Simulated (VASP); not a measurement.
# WS2 in VASP: single point with LDA

Aim: the single point of WS2 with LDA.

All numbers are computed with VASP 6.6.1; they aren't measurements. Logs are shortened: lines on timing, memory, paths and dates and some standing lists are left out, and cuts for length are marked.

### 1 The cell of the first run

The cell holds a slab with vacuum, 6 atoms: a = 3.125 Å, b = 3.125 Å, c = 33.906 Å, α = 90.00°, β = 90.00°, γ = 120.00°.

### 2 Single point, LDA

INCAR

```
SYSTEM = WS2
PREC     = Accurate       ! precision mode
ENCUT    = 520            ! plane-wave cutoff, eV
EDIFF    = 1E-6           ! SCF threshold, eV
ISMEAR   = 0              ! smearing method
SIGMA    = 0.05           ! smearing width, eV
LREAL    = .False.        ! projectors in reciprocal space
LASPH    = .True.         ! aspherical terms in the spheres
NELM     = 80             ! most SCF steps
ALGO     = Normal         ! electronic algorithm
ISIF     = 2              ! what is computed and relaxed
LWAVE    = .False.        ! write WAVECAR
LCHARG   = .True.         ! write CHGCAR
LELF     = .True.         ! ELF
LVHAR    = .True.       
NBANDS   = 35             ! bands
```

KPOINTS

```
regular mesh
0
Gamma
  12 12 1
  0 0 0
```

POSCAR

```
WS2
1.0
    3.1254814156      0.0000000000      0.0000000000
   -1.5627407078      2.7067463050      0.0000000000
    0.0000000000      0.0000000000     33.9062205958
W S
2 4
Direct
    0.2532841054      0.6776231597      0.0141986266
    0.4133825612      0.6557101736      0.4858013734
    0.5422273174      0.4119603677      0.4529561493
    0.7911060159      0.2547062989      0.9549917713
    0.7083858314      0.3174007506      0.0429909511
    0.6249475019      0.3492659161      0.5490611283
```

Potentials or basis: VASP PAW LDA potentials, release 64 (W_sv, S).

Run with:

```bash
$ cat potpaw_LDA.64/W_sv/POTCAR potpaw_LDA.64/S/POTCAR > POTCAR
$ mpirun -np 1 vasp_std > vasp.out
```

OUTCAR:

```text
SYSTEM = WS2
   PREC = Accurate
   ENCUT = 520
   EDIFF = 1E-6
   ISMEAR = 0
   LREAL = .False.
   LASPH = .True.
   NELM = 80
   ISIF = 2

 ion  position               nearest neighbor table
   1  0.253  0.678  0.014-   5 1.79   5 2.03   5 2.42   4 2.44   4 2.66
   2  0.413  0.656  0.486-   3 1.51   3 2.46   6 2.57   3 2.68   6 2.88   6 3.04
   3  0.542  0.412  0.453-   2 1.51   2 2.46   2 2.68
   4  0.791  0.255  0.955-   1 2.44   1 2.66
   5  0.708  0.317  0.043-   1 1.79   1 2.03   1 2.42
   6  0.625  0.349  0.549-   2 2.57   2 2.88   2 3.04

 -----------------------------------------------------------------------------
|                                                                             |
|           W    W    AA    RRRRR   N    N  II  N    N   GGGG   !!!           |
|           W    W   A  A   R    R  NN   N  II  NN   N  G    G  !!!           |
|           W    W  A    A  R    R  N N  N  II  N N  N  G       !!!           |
|           W WW W  AAAAAA  RRRRR   N  N N  II  N  N N  G  GGG   !            |
|           WW  WW  A    A  R   R   N   NN  II  N   NN  G    G                |
|           W    W  A    A  R    R  N    N  II  N    N   GGGG   !!!           |
|                                                                             |
|     The distance between some ions is very small. Please check the          |
|     nearest-neighbor list in the OUTCAR file.                               |
|     I HOPE YOU KNOW WHAT YOU ARE DOING!                                     |
|                                                                             |
 -----------------------------------------------------------------------------

  LATTYP: Found a hexagonal cell.
 ALAT       =     3.1254814156
 C/A-ratio  =    10.8483193746

  Lattice vectors:

 A1 = (   3.1254814156,   0.0000000000,   0.0000000000)
 A2 = (  -1.5627407078,   2.7067463050,   0.0000000000)
 A3 = (   0.0000000000,   0.0000000000,  33.9062205958)

Analysis of symmetry for initial positions (statically):
=====================================================================
 Subroutine PRICEL returns:
 Original cell was already a primitive cell.

 Routine SETGRP: Setting up the symmetry group for a
 hexagonal supercell.

 Subroutine GETGRP returns: Found  1 space group operations
 (whereof  1 operations were pure point group operations)
 out of a pool of 24 trial point group operations.

The static configuration has the point symmetry C_1 .

Analysis of symmetry for dynamics (positions and initial velocities):
=====================================================================
 Subroutine PRICEL returns:
 Original cell was already a primitive cell.

 Routine SETGRP: Setting up the symmetry group for a
 hexagonal supercell.

 Subroutine GETGRP returns: Found  1 space group operations
 (whereof  1 operations were pure point group operations)
 out of a pool of 24 trial point group operations.

The dynamic configuration has the point symmetry C_1 .

 Subroutine INISYM returns: Found  1 space group operations
 (whereof  1 operations are pure point group operations),
 and found     1 'primitive' translations

----------------------------------------------------------------------------------------

                                     Primitive cell

  volume of cell :     286.8427

  direct lattice vectors                    reciprocal lattice vectors
     3.125481416  0.000000000  0.000000000     0.319950711  0.184723629  0.000000000
    -1.562740708  2.706746305  0.000000000     0.000000000  0.369447258  0.000000000
     0.000000000  0.000000000 33.906220596     0.000000000  0.000000000  0.029493113

  length of vectors
     3.125481416  3.125481416 33.906220596     0.369447258  0.369447258  0.029493113

  position of ions in fractional coordinates (direct lattice)
     0.253284105  0.677623160  0.014198627
     0.413382561  0.655710174  0.485801373
     0.542227317  0.411960368  0.452956149
     0.791106016  0.254706299  0.954991771
     0.708385831  0.317400751  0.042990951
     0.624947502  0.349265916  0.549061128

  ion indices of the primitive-cell ions
   primitive index   ion index
                 1           1
                 2           2
                 3           3
                 4           4
                 5           5
                 6           6

----------------------------------------------------------------------------------------

 KPOINTS: regular mesh

Automatic generation of k-mesh.
 Grid dimensions read from file:
 generate k-points for:   12   12    1

 Generating k-lattice:

  Cartesian coordinates                     Fractional coordinates (reciprocal lattice)
     0.026662559  0.015393636  0.000000000     0.083333333  0.000000000  0.000000000
     0.000000000  0.030787271  0.000000000     0.000000000  0.083333333  0.000000000
     0.000000000  0.000000000  0.029493113     0.000000000  0.000000000  1.000000000

  Length of vectors
     0.030787271  0.030787271  0.029493113

  Shift w.r.t. Gamma in fractional coordinates (k-lattice)
     0.000000000  0.000000000  0.000000000

 Subroutine IBZKPT returns following result:
 ===========================================

 Found     74 irreducible k-points:

 Following reciprocal coordinates:
            Coordinates               Weight
  0.000000  0.000000  0.000000      1.000000
  0.083333  0.000000  0.000000      2.000000
  0.000000  0.083333  0.000000      2.000000
 -0.083333  0.083333  0.000000      2.000000
  0.166667  0.000000  0.000000      2.000000
  0.000000  0.166667  0.000000      2.000000
[... 16 lines left out ...]
  0.166667  0.083333  0.000000      2.000000
 -0.083333  0.250000  0.000000      2.000000
 [... further k-points ...]
   k-points           NKPTS =     74   k-points in BZ     NKDIM =     74   number of bands    NBANDS=     35
   number of dos      NEDOS =    301   number of ions     NIONS =      6
   total plane-waves  NPLWV = 145152
   dimension x,y,z NGX =    24 NGY =   24 NGZ =  252
   dimension x,y,z NGXF=    48 NGYF=   48 NGZF=  504
   ions per type =               2   4
   NGX,Y,Z   is equivalent  to a cutoff of  12.77, 12.77, 12.36 a.u.
   NGXF,Y,Z  is equivalent  to a cutoff of  25.53, 25.53, 24.71 a.u.
 SYSTEM =  WS2
   PREC   = accura    normal or accurate (medium, high low for compatibility)
   ISTART =      0    job   : 0-new  1-cont  2-samecut
   ICHARG =      2    charge: 1-file 2-atom 10-const
   ISPIN  =      1    spin polarized calculation?
   LNONCOLLINEAR =      F non collinear calculations
   LSORBIT =      F    spin-orbit coupling
   LASPH  =      T    aspherical Exc in radial PAW
   ENCUT  =  520.0 eV  38.22 Ry    6.18 a.u.   5.81  5.81 63.04*2*pi/ulx,y,z
   NELM   =     80;   NELMIN=  2; NELMDL= -5     # of ELM steps
   EDIFF  = 0.1E-05   stopping-criterion for ELM
   LREAL  =      F    real-space projection
   EDIFFG = 0.1E-04   stopping-criterion for IOM
   NSW    =      0    number of steps for IOM
   IBRION =     -1    ionic relax: 0-MD 1-quasi-New 2-CG
   NFREE  =      0    steps in history (QN), initial steepest desc. (CG)
   ISIF   =      2    stress and relaxation
   ISYM   =      2    0-nonsym 1-usesym 2-fastsym
   POTIM  = 0.5000    time-step for ionic-motion
   TEBEG  =    0.0;   TEEND  =   0.0 temperature during run
   PSTRESS=    0.0 pullay stress
   NELECT =      52.0000    total number of electrons
   NUPDOWN=      -1.0000    fix difference up-down
   EMIN   =  10.00;   EMAX   =-10.00  energy-range for DOS
   EFERMI =   0.00;   METHOD = LEGACY
   ISMEAR =     0;   SIGMA  =   0.05  broadening in eV -4-tet -1-fermi 0-gaus
   EFERMI_NEDOS =   21; number of points for ismear=-14 and -15
   IALGO  =     38    algorithm
   IMIX   =      4    mixing-type and parameters
     AMIX     =   0.40;   BMIX     =  1.00
     AMIX_MAG =   1.60;   BMIX_MAG =  1.00
  volume/ion in A,a.u.               =      47.81       322.62
  Fermi-wavevector in a.u.,A,eV,Ry     =   0.926534  1.750895 11.680127  0.858465
  Thomas-Fermi vector in A             =   2.052507
   LORBIT       =      0    0 simple, 1 ext, 2 COOP (PROOUT), +10 PAW based schemes
   GGA     = CA    functional components
   LHFCALC =     F    Hartree Fock is set to
   AEXX    =    0.0000 exact exchange contribution
   IVDW    =     0    specifies the selected vdW correction
   LEPSILON=     F    determine dielectric tensor
   LRPA    =     F    only Hartree local field effects (RPA)
 non-spin polarized calculation
 Gauss-broadening in eV      SIGMA  =   0.05
  energy-cutoff  :      520.00
  volume of cell :      286.84
 maximum number of plane-waves:      7782
   NGX = 11   NGY = 11   NGZ =127

 number of electron      51.9999998 magnetization

 Free energy of the ion-electron system (eV)
  ---------------------------------------------------
  ext. energy  EPLUGINS =         0.00000000
  ---------------------------------------------------
  free energy    TOTEN  =       -26.78612691 eV

  energy without entropy =      -26.77896904  energy(sigma->0) =      -26.78254797

 E-fermi :  -0.2956     XC(G=0):  -4.6747

 val. band max:       -0.3002149880   @ k =  -0.0833   0.1667   0.0000
 cond. band min:      -0.2956163648   @ k =   0.3333  -0.0000   0.0000
 fundamental gap:      0.0045986232
 Fermi energy:        -0.2956316707

 k-point     1 :       0.0000    0.0000    0.0000
  band No.  band energies     occupation
      1     -74.1652      2.00000
      2     -73.9674      2.00000
      3     -41.1657      2.00000
      4     -39.3635      2.00000
      5     -38.7258      2.00000
      6     -38.2810      2.00000
[... 27 lines left out ...]
     34       3.5226      0.00000
     35       3.7715      0.00000

 k-point     2 :       0.0833    0.0000    0.0000
  band No.  band energies     occupation
      1     -74.1637      2.00000
      2     -73.9655      2.00000
      3     -41.1679      2.00000
      4     -39.3903      2.00000
      5     -38.7308      2.00000
      6     -38.2836      2.00000
[... 828 lines left out ...]
 k-point    24 :      -0.0833    0.2500    0.0000
  band No.  band energies     occupation
      1     -74.1549      2.00000
      2     -73.9566      2.00000
      3     -41.2233      2.00000
      4     -39.4415      2.00000
      5     -38.7667      2.00000
      6     -38.3742      2.00000
[... 27 lines left out ...]
     34       4.2494      0.00000
     35       4.6972      0.00000

 [... further k-points ...]

------------------------ aborting loop because EDIFF is reached ----------------------------------------

  FORCE on cell =-STRESS in cart. coord.  units (eV):
  Direction    XX          YY          ZZ          XY          YZ          ZX
  --------------------------------------------------------------------------------------
  -------------------------------------------------------------------------------------
  Total       43.4801035     40.5314678     64.4099604     -7.1513196     27.2401940    -50.6999690
  in kB      242.8607291    226.3909473    359.7657019    -39.9441253    152.1517393   -283.1877219
  external PRESSURE =     276.3391261 kB  Pullay stress =       0.0000000 kB

 VOLUME and BASIS-vectors are now :
 -----------------------------------------------------------------------------
  energy-cutoff  :      520.00
  volume of cell :      286.84
      direct lattice vectors                 reciprocal lattice vectors
     3.125481416  0.000000000  0.000000000     0.319950711  0.184723629  0.000000000
    -1.562740708  2.706746305  0.000000000     0.000000000  0.369447258  0.000000000
     0.000000000  0.000000000 33.906220596     0.000000000  0.000000000  0.029493113

 POSITION                                       TOTAL-FORCE (eV/Angst)
 -----------------------------------------------------------------------------------
     -0.26731      1.83415      0.48142        12.666908      5.052471    -16.066283
      0.26731      1.77484     16.47169       -34.349756     28.024945     51.778651
      1.05093      1.11507     15.35803        34.350999    -28.534578    -49.536284
      2.07455      0.68943     32.38016         0.023280      0.234897      0.485126
      1.71803      0.85912      1.45766       -12.690369     -5.287219     15.579800
      1.40745      0.94537     18.61659        -0.001062      0.509484     -2.241010
 -----------------------------------------------------------------------------------
    total drift:                                0.000090      0.000237      0.002406

  FREE ENERGIE OF THE ION-ELECTRON SYSTEM (eV)
  ---------------------------------------------------
  free  energy   TOTEN  =       -26.7861269053 eV

  energy  without entropy=      -26.7789690365  energy(sigma->0) =      -26.78254797
```

Run time: 19 min. Hardware: 1 thread of Intel Xeon 6975P-C (Granite Rapids), shared host; peak memory 0.69 GiB.

Results:

- Free energy: -26.7861 eV
- Largest force: 68.164 eV/Å
- Band gap on the k mesh: zero (bands 26 and 27 overlap by 0.94 eV)

Forces in eV/Å, atoms in the order of the input:
```
W    12.667   5.052 -16.066
W   -34.350  28.025  51.779
S    34.351 -28.535 -49.536
S     0.023   0.235   0.485
S   -12.690  -5.287  15.580
S    -0.001   0.509  -2.241
```

Caveat: atoms lie so close that the PAW spheres overlap strongly, which falsifies energies and pressures; there is no dipole correction, which matters where the two faces differ; spin-orbit coupling is left out, which moves the levels of the heavy elements.
